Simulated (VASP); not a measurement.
# La (P6_3/mmc) in VASP: single point with r2SCAN0

Aim: the single point of La with r2SCAN0.

Program: VASP 6.6.1. These are calculated values, not measurements. Logs are shortened: lines on timing, memory, paths and dates and some standing lists are left out, and cuts for length are marked.

## (1) The cell of the first run

It takes space group P6_3/mmc (No. 194, hexagonal). The conventional cell has a = 3.787 Å, b = 3.787 Å, c = 12.062 Å, α = 90.00°, β = 90.00°, γ = 120.00°. La (site symmetry -3m) has 12 La at 3.72 to 3.79 Å within 4.9 Å. Within 4.9 Å of La (site symmetry -6m2) lie 12 La at 3.72 to 3.79 Å.

## (2) Single point, r2SCAN0

Contents of POSCAR:

```
La
1.0
    3.7871654501      0.0000000000      0.0000000000
   -1.8935827250      3.2797814882      0.0000000000
    0.0000000000      0.0000000000     12.0620933628
La
4
Direct
    0.0000000000      0.0000000000      0.0000000000
    0.0000000000      0.0000000000      0.5000000000
    0.3333333333      0.6666666667      0.7500000000
    0.6666666667      0.3333333333      0.2500000000
```

Contents of INCAR.step1:

```
ALGO     = Normal         # electronic algorithm
EDIFF    = 1E-5           # SCF threshold, eV
ENCUT    = 520            # plane-wave cutoff, eV
GGA      = PE             # functional
ISIF     = 2              # what is computed and relaxed
ISMEAR   = -1             # smearing method
KPAR     = 2            
LASPH    = T              # aspherical terms in the spheres
LCHARG   = F              # write CHGCAR
LREAL    = F              # projectors in reciprocal space
LWAVE    = T              # write WAVECAR
NBANDS   = 30             # bands
NELM     = 60             # most SCF steps
PREC     = Accurate       # precision mode
SIGMA    = 0.1            # smearing width, eV
```

Contents of INCAR.step2:

```
AEXX     = 0.25           # exact-exchange fraction
ALGO     = Normal         # electronic algorithm
EDIFF    = 1E-6           # SCF threshold, eV
ENCUT    = 520            # plane-wave cutoff, eV
ISIF     = 2              # what is computed and relaxed
ISMEAR   = -1             # smearing method
ISTART   = 1            
KPAR     = 2            
LASPH    = T              # aspherical terms in the spheres
LCHARG   = F              # write CHGCAR
LHFCALC  = T              # exact exchange
LMIXTAU  = T            
LREAL    = F              # projectors in reciprocal space
LWAVE    = F              # write WAVECAR
METAGGA  = R2SCAN         # meta-GGA
NBANDS   = 30             # bands
NELM     = 60             # most SCF steps
PREC     = Accurate       # precision mode
PRECFOCK = Normal       
SIGMA    = 0.1            # smearing width, eV
```

Contents of KPOINTS:

```
k-points
0
Gamma
  5 5 2
```

Potentials or basis: VASP PAW PBE potentials, release 64 (La).

On the command line:

```bash
$ cat potpaw_PBE.64/La/POTCAR > POTCAR
$ cp INCAR.step1 INCAR
$ mpirun -np 2 vasp_std > vasp.out
$ cp INCAR.step2 INCAR
$ mpirun -np 2 vasp_std > vasp.out
```

OUTCAR:

```text
AEXX = 0.25
   EDIFF = 1E-6
   ENCUT = 520
   ISIF = 2
   ISMEAR = -1
   ISTART = 1
   LASPH = T
   LHFCALC = T
   LREAL = F
   METAGGA = R2SCAN
   NELM = 60
   PREC = Accurate
   PRECFOCK = Normal

 ion  position               nearest neighbor table
   1  0.000  0.000  0.000-
   2  0.000  0.000  0.500-
   3  0.333  0.667  0.750-
   4  0.667  0.333  0.250-

  LATTYP: Found a hexagonal cell.
 ALAT       =     3.7871654501
 C/A-ratio  =     3.1849924493

  Lattice vectors:

 A1 = (   3.7871654501,   0.0000000000,   0.0000000000)
 A2 = (  -1.8935827250,   3.2797814882,   0.0000000000)
 A3 = (   0.0000000000,   0.0000000000,  12.0620933628)

Analysis of symmetry for initial positions (statically):
=====================================================================
 Subroutine PRICEL returns:
 Original cell was already a primitive cell.

 Routine SETGRP: Setting up the symmetry group for a
 hexagonal supercell.

 Subroutine GETGRP returns: Found 24 space group operations
 (whereof 12 operations were pure point group operations)
 out of a pool of 24 trial point group operations.

The static configuration has the point symmetry D_3d.
 The point group associated with its full space group is D_6h.

Analysis of symmetry for dynamics (positions and initial velocities):
=====================================================================
 Subroutine PRICEL returns:
 Original cell was already a primitive cell.

 Routine SETGRP: Setting up the symmetry group for a
 hexagonal supercell.

 Subroutine GETGRP returns: Found 24 space group operations
 (whereof 12 operations were pure point group operations)
 out of a pool of 24 trial point group operations.

The dynamic configuration has the point symmetry D_3d.
 The point group associated with its full space group is D_6h.

 Subroutine INISYM returns: Found 24 space group operations
 (whereof 12 operations are pure point group operations),
 and found     1 'primitive' translations

----------------------------------------------------------------------------------------

                                     Primitive cell

  volume of cell :     149.8242

  direct lattice vectors                    reciprocal lattice vectors
     3.787165450  0.000000000  0.000000000     0.264049726  0.152449180  0.000000000
    -1.893582725  3.279781488  0.000000000     0.000000000  0.304898361  0.000000000
     0.000000000  0.000000000 12.062093363     0.000000000  0.000000000  0.082904349

  length of vectors
     3.787165450  3.787165450 12.062093363     0.304898361  0.304898361  0.082904349

  position of ions in fractional coordinates (direct lattice)
     0.000000000  0.000000000  0.000000000
     0.000000000  0.000000000  0.500000000
     0.333333333  0.666666667  0.750000000
     0.666666667  0.333333333  0.250000000

  ion indices of the primitive-cell ions
   primitive index   ion index
                 1           1
                 2           2
                 3           3
                 4           4

----------------------------------------------------------------------------------------

 KPOINTS: k-points

Automatic generation of k-mesh.
 Grid dimensions read from file:
 generate k-points for:    5    5    2

 Generating k-lattice:

  Cartesian coordinates                     Fractional coordinates (reciprocal lattice)
     0.052809945  0.030489836  0.000000000     0.200000000 -0.000000000  0.000000000
     0.000000000  0.060979672  0.000000000     0.000000000  0.200000000  0.000000000
     0.000000000  0.000000000  0.041452175     0.000000000  0.000000000  0.500000000

  Length of vectors
     0.060979672  0.060979672  0.041452175

  Shift w.r.t. Gamma in fractional coordinates (k-lattice)
     0.000000000  0.000000000  0.000000000

 Subroutine IBZKPT returns following result:
 ===========================================

 Found     10 irreducible k-points:

 Following reciprocal coordinates:
            Coordinates               Weight
  0.000000  0.000000  0.000000      1.000000
  0.200000  0.000000  0.000000      6.000000
  0.400000  0.000000  0.000000      6.000000
  0.200000  0.200000  0.000000      6.000000
  0.400000  0.200000  0.000000      6.000000
  0.000000  0.000000  0.500000      1.000000
  0.200000  0.000000  0.500000      6.000000
  0.400000  0.000000  0.500000      6.000000
  0.200000  0.200000  0.500000      6.000000
  0.400000  0.200000  0.500000      6.000000
   k-points           NKPTS =     10   k-points in BZ     NKDIM =     50   number of bands    NBANDS=     30
   number of dos      NEDOS =    301   number of ions     NIONS =      4
   total plane-waves  NPLWV =  70560
   dimension x,y,z NGX =    28 NGY =   28 NGZ =   90
   dimension x,y,z NGXF=    56 NGYF=   56 NGZF=  180
   ions per type =               4
   NGX,Y,Z   is equivalent  to a cutoff of  12.29, 12.29, 12.40 a.u.
   NGXF,Y,Z  is equivalent  to a cutoff of  24.58, 24.58, 24.81 a.u.
 SYSTEM =  unknown system
   PREC   = accura    normal or accurate (medium, high low for compatibility)
   ISTART =      1    job   : 0-new  1-cont  2-samecut
   ICHARG =      0    charge: 1-file 2-atom 10-const
   ISPIN  =      1    spin polarized calculation?
   LNONCOLLINEAR =      F non collinear calculations
   LSORBIT =      F    spin-orbit coupling
   LASPH  =      T    aspherical Exc in radial PAW
   ENCUT  =  520.0 eV  38.22 Ry    6.18 a.u.   7.04  7.04 22.43*2*pi/ulx,y,z
   NELM   =     60;   NELMIN=  2; NELMDL=  0     # of ELM steps
   EDIFF  = 0.1E-05   stopping-criterion for ELM
   LREAL  =      F    real-space projection
   EDIFFG = 0.1E-04   stopping-criterion for IOM
   NSW    =      0    number of steps for IOM
   IBRION =     -1    ionic relax: 0-MD 1-quasi-New 2-CG
   NFREE  =      0    steps in history (QN), initial steepest desc. (CG)
   ISIF   =      2    stress and relaxation
   ISYM   =      3    0-nonsym 1-usesym 2-fastsym
   POTIM  = 0.5000    time-step for ionic-motion
   TEBEG  =    0.0;   TEEND  =   0.0 temperature during run
   PSTRESS=    0.0 pullay stress
   NELECT =      44.0000    total number of electrons
   NUPDOWN=      -1.0000    fix difference up-down
   EMIN   =  10.00;   EMAX   =-10.00  energy-range for DOS
   EFERMI =   0.00;   METHOD = LEGACY
   ISMEAR =    -1;   SIGMA  =   0.10  broadening in eV -4-tet -1-fermi 0-gaus
   EFERMI_NEDOS =   21; number of points for ismear=-14 and -15
   IALGO  =     38    algorithm
   IMIX   =      1    mixing-type and parameters
     AMIX     =   0.40;   BMIX     =  1.00
     AMIX_MAG =   1.60;   BMIX_MAG =  1.00
  volume/ion in A,a.u.               =      37.46       252.77
  Fermi-wavevector in a.u.,A,eV,Ry     =   1.088174  2.056351 16.110973  1.184123
  Thomas-Fermi vector in A             =   2.224350
   LORBIT       =      0    0 simple, 1 ext, 2 COOP (PROOUT), +10 PAW based schemes
   METAGGA = R2SCAN    functional components
   LHFCALC =     T    Hartree Fock is set to
   PRECFOCK=normal    Normal, Fast or Accurate (Low or Medium for compatibility)
   ENCUT4O =  -1.0   cutoff for four orbital integrals eV
   NKREDX  =     1    reduce k-point grid by
   NKREDY  =     1    reduce k-point grid by
   NKREDZ  =     1    reduce k-point grid by
   AEXX    =    0.2500 exact exchange contribution
   HFSCREEN=    0.0000 screening length (either q_TF or 0.3 A-1)
   HFSCREENC=   0.0000 screening length for correlation (either q_TF or 0.3 A-1)
   ENCUTFOCK=  -1.0 apply spherical cutoff to Coloumb kernel
   IVDW    =     0    specifies the selected vdW correction
   LEPSILON=     F    determine dielectric tensor
   LRPA    =     F    only Hartree local field effects (RPA)
 non-spin polarized calculation
  energy-cutoff  :      520.00
  volume of cell :      149.82
 maximum number of plane-waves:      4055
  NGX = 24; NGY = 24; NGZ = 70

 number of electron      43.9999997 magnetization

 Free energy of the ion-electron system (eV)
  ---------------------------------------------------
  ext. energy  EPLUGINS =         0.00000000
  ---------------------------------------------------
  free energy    TOTEN  =       -96.29160610 eV

  energy without entropy =      -96.22631375  energy(sigma->0) =      -96.25895993

 E-fermi :   7.9446     XC(G=0):  -7.9639

 val. band max:        7.6771238298   @ k =   0.2000   0.2000   0.5000
 cond. band min:       8.0034783424   @ k =   0.2000   0.0000   0.5000
 fundamental gap:      0.3263545126
 Fermi energy:         7.9445905868

 k-point     1 :       0.0000    0.0000    0.0000
  band No.  band energies     occupation
      1     -28.9735      2.00000
      2     -28.8947      2.00000
      3     -28.7853      2.00000
      4     -28.7023      2.00000
      5     -12.0178      2.00000
      6     -11.3130      2.00000
[... 22 lines left out ...]
     29      10.4825      0.00000
     30      10.6814      0.00000

 k-point     2 :       0.2000    0.0000    0.0000
  band No.  band energies     occupation
      1     -28.9089      2.00000
      2     -28.8477      2.00000
      3     -28.7382      2.00000
      4     -28.6744      2.00000
      5     -11.8378      2.00000
      6     -11.4056      2.00000
[... 22 lines left out ...]
     29      10.6300      0.00000
     30      10.7713      0.00000

 k-point     3 :       0.4000    0.0000    0.0000
  band No.  band energies     occupation
      1     -28.7926      2.00000
      2     -28.7701      2.00000
      3     -28.6607      2.00000
      4     -28.6379      2.00000
      5     -11.8463      2.00000
      6     -11.8301      2.00000
[... 22 lines left out ...]
     29      11.1659      0.00000
     30      11.2642      0.00000

 k-point     4 :       0.2000    0.2000    0.0000
  band No.  band energies     occupation
      1     -28.8169      2.00000
      2     -28.7852      2.00000
      3     -28.6757      2.00000
      4     -28.6433      2.00000
      5     -11.6433      2.00000
      6     -11.6253      2.00000
[... 154 lines left out ...]
     29      10.7379      0.00000
     30      10.7380      0.00000

 k-point     9 :       0.2000    0.2000    0.5000
  band No.  band energies     occupation
      1     -28.8029      2.00000
      2     -28.8028      2.00000
      3     -28.6577      2.00000
      4     -28.6577      2.00000
      5     -11.6530      2.00000
      6     -11.6530      2.00000
[... 22 lines left out ...]
     29      10.6630      0.00000
     30      10.6630      0.00000

 k-point    10 :       0.4000    0.2000    0.5000
  band No.  band energies     occupation
      1     -28.7491      2.00000
      2     -28.7489      2.00000
      3     -28.6338      2.00000
      4     -28.6338      2.00000
      5     -11.7447      2.00000
      6     -11.7446      2.00000
[... 22 lines left out ...]
     29      10.9449      0.00000
     30      10.9449      0.00000

------------------------ aborting loop because EDIFF is reached ----------------------------------------

  FORCE on cell =-STRESS in cart. coord.  units (eV):
  Direction    XX          YY          ZZ          XY          YZ          ZX
  --------------------------------------------------------------------------------------
  -------------------------------------------------------------------------------------
  Total        1.9997986      1.9997986      0.2381731      0.0000000      0.0000000     -0.0000000
  in kB       21.3852814     21.3852814      2.5469554      0.0000000      0.0000000     -0.0000000
  external PRESSURE =      15.1058394 kB  Pullay stress =       0.0000000 kB

 VOLUME and BASIS-vectors are now :
 -----------------------------------------------------------------------------
  energy-cutoff  :      520.00
  volume of cell :      149.82
      direct lattice vectors                 reciprocal lattice vectors
     3.787165450  0.000000000  0.000000000     0.264049726  0.152449180  0.000000000
    -1.893582725  3.279781488  0.000000000     0.000000000  0.304898361  0.000000000
     0.000000000  0.000000000 12.062093363     0.000000000  0.000000000  0.082904349

 POSITION                                       TOTAL-FORCE (eV/Angst)
 -----------------------------------------------------------------------------------
      0.00000      0.00000      0.00000        -0.000000     -0.000000     -0.000000
      0.00000      0.00000      6.03105        -0.000000     -0.000000     -0.000000
     -0.00000      2.18652      9.04657         0.000000     -0.000000      0.000000
      1.89358      1.09326      3.01552        -0.000000      0.000000      0.000000
 -----------------------------------------------------------------------------------
    total drift:                                0.000007     -0.000008     -0.000000

  FREE ENERGIE OF THE ION-ELECTRON SYSTEM (eV)
  ---------------------------------------------------
  free  energy   TOTEN  =       -96.2916061019 eV

  energy  without entropy=      -96.2263137501  energy(sigma->0) =      -96.25895993
```

Run time: 1.6 h. Hardware: 2 MPI ranks of Intel Xeon Platinum 8259CL at 2.50GHz (Skylake/Cascade Lake), shared host; peak memory 0.36 GiB.

What came out:

| Property | Result |
| --- | --- |
| Free energy | -96.2916 eV |
| Pressure | 1.5 GPa |
| Band gap on the k mesh | zero (bands 22 and 23 overlap by 2.16 eV) |

Caveat: the k points lie up to 0.38 Å⁻¹ apart, too coarse for converged energies and pressures of a metal; the PAW data sets were made with another functional, which shifts forces and pressure a little; spin-orbit coupling is left out, which moves the levels of the heavy elements.

The gap in the log of VASP goes by the Fermi energy; the results here count the filled bands.